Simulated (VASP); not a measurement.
# NbAs (wurtzite type): relaxation of cell and atoms with PBE

Crystal: NbAs (wurtzite type).

```xyz
4
Lattice="3.7967 0.0000 0.0000 -1.8984 3.2881 0.0000 0.0000 0.0000 6.1887" Properties=species:S:1:pos:R:3 pbc="T T T"
Nb    0.0000    2.1920    0.0000
Nb    1.8984    1.0960    3.0943
As    0.0000    2.1920    2.3269
As    1.8984    1.0960    5.4213
```

| Quantity | Value |
| --- | --- |
| Program | VASP 6.6.1 |
| Task | relaxation of cell and atoms |
| Functional | PBE |
| Potentials or basis | VASP PAW PBE potentials, release 64 (Nb_sv, As) |
| Cutoff | 600 eV |
| k mesh | 9 × 9 × 5 |
| Occupations | fermi-dirac, width 0.05 eV |
| Spin | no spin polarisation |
| Target pressure | 17 GPa |
| Dipole correction | no |
| Further INCAR settings | ALGO = Normal; EDIFF = 1e-07; IBRION = 2; EDIFFG = -0.005; NSW = 60; ISIF = 3 |

```
Relaxed volume                                             : 16.76 Å³/atom
Relaxed cell                                               : a = 2.904 Å, b = 2.904 Å, c = 9.179 Å, α = 90.00°, β = 90.00°, γ = 120.00°
Space group after relaxing (to 0.1 Å)                      : P6_3mc (No. 186)
Energy change on relaxing (the run minimises the enthalpy) : -630.7 meV/atom
Ionic steps                                                : 46
Pressure after relaxing                                    : 17.0 GPa
Band gap on the k mesh                                     : zero (bands 18 and 19 overlap by 1.13 eV)
```

Forces in eV/Å, atoms in the order of the input:
```
Nb   0.000  0.000  0.003
Nb   0.000  0.000  0.003
As   0.000  0.000 -0.003
As   0.000  0.000 -0.003
```

The path:
```csv
step,energy change (eV),largest force (eV/Å),pressure (GPa),volume (Å³)
1,0.0000,0.3412,37.52,77.26
3,-1.5283,0.0174,15.69,86.78
5,-1.4414,0.0345,17.21,85.93
7,-1.4658,0.6705,16.82,86.11
9,-1.4676,0.7006,16.80,86.12
11,-1.4762,0.8348,16.70,86.16
13,-1.5174,1.3431,16.26,86.31
15,-1.7559,2.6656,14.08,86.52
17,-2.5118,1.7369,1.51,81.80
19,-2.5204,2.3294,3.82,83.42
21,-2.5310,2.1867,2.96,83.45
23,-2.5363,2.0655,2.29,83.47
25,-2.5409,2.0569,2.37,83.32
27,-2.5605,2.0175,2.73,82.68
29,-2.6155,1.8289,4.35,80.13
31,-2.5744,1.4200,14.76,70.29
33,-2.4047,0.9237,21.06,66.91
35,-2.2782,0.6287,24.23,65.56
37,-2.3483,0.2797,21.39,65.65
39,-2.5383,0.0487,16.59,67.20
41,-2.5285,0.0274,16.87,67.10
43,-2.5228,0.0104,17.03,67.05
45,-2.5246,0.0053,16.95,67.06
46,-2.5228,0.0027,16.99,67.05
```

Final structure:
```
CELL_PARAMETERS angstrom
2.90420 0.00000 0.00000
-1.45210 2.51511 0.00000
0.00000 0.00000 9.17892
ATOMIC_POSITIONS crystal
Nb 0.33333 0.66667 0.04973
Nb 0.66667 0.33333 0.54973
As 0.33333 0.66667 0.32627
As 0.66667 0.33333 0.82627
```

Levels at points of the mesh, in eV from the Fermi level:
```tsv
k point	band 16	band 17	band 18	band 19	band 20	band 21
(0.00, 0.00, 0.00)	0.09	0.13	0.13	2.08	2.08	2.63
```

Wall time 30 min on 1 thread of Intel(R) Xeon(R) Platinum 8488C (Sapphire Rapids), with other jobs on the host, peak memory 0.25 GiB.

Caveat: the cell is relaxed towards a set pressure, so the run minimises the enthalpy, not the energy; a cell axis changed by over 15 % at a fixed basis, so the end point is rough.
